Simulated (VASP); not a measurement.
A run of VASP 6.6.1:

INCAR

```
  PREC = Accurate
  ENCUT = 500
  EDIFF = 1E-6
  ISMEAR = -1
  SIGMA = 0.05
  LREAL = F
  LASPH = T
  NELM = 120
  ALGO = Normal
  ISIF = 2
  LWAVE = F
  LCHARG = F
  GGA = B5
  ALDAX = 1.0
  AGGAX = 1.0
  AGGAC = 1.0
  ALDAC = 0.0
  IVDW = 13
  VDW_S6 = 1.0
  VDW_S8 = 2.34076671
  VDW_A1 = 0.44488865
  VDW_A2 = 4.0933009
  NBANDS = 11
  GGA_COMPAT = F
```

File KPOINTS:

```
Automatic mesh
0
Gamma
  8 8 8
```

File POSCAR:

```
AlAs
1.0
    0.0000000000      2.8491449171      2.8491449171
    2.8491449171      0.0000000000      2.8491449171
    2.8491449171      2.8491449171      0.0000000000
As Al
1 1
Direct
    0.7500000000      0.7500000000      0.7500000000
    0.0000000000      0.0000000000      0.0000000000
```

Potentials or basis: VASP PAW PBE potentials, release 64 (As, Al).

The run is started by

```bash
$ cat potpaw_PBE.64/As/POTCAR potpaw_PBE.64/Al/POTCAR > POTCAR
$ mpirun -np 1 vasp_std > vasp.out
```

Hardware: 1 thread of Intel Xeon 8259CL (shared host).

**Question.** Estimate the wall time of this run.

**Answer.** Wall time 33 s on 1 thread of Intel Xeon 8259CL (shared host), peak memory 0.17 GiB. Counts: scf iterations 12, k points 29.
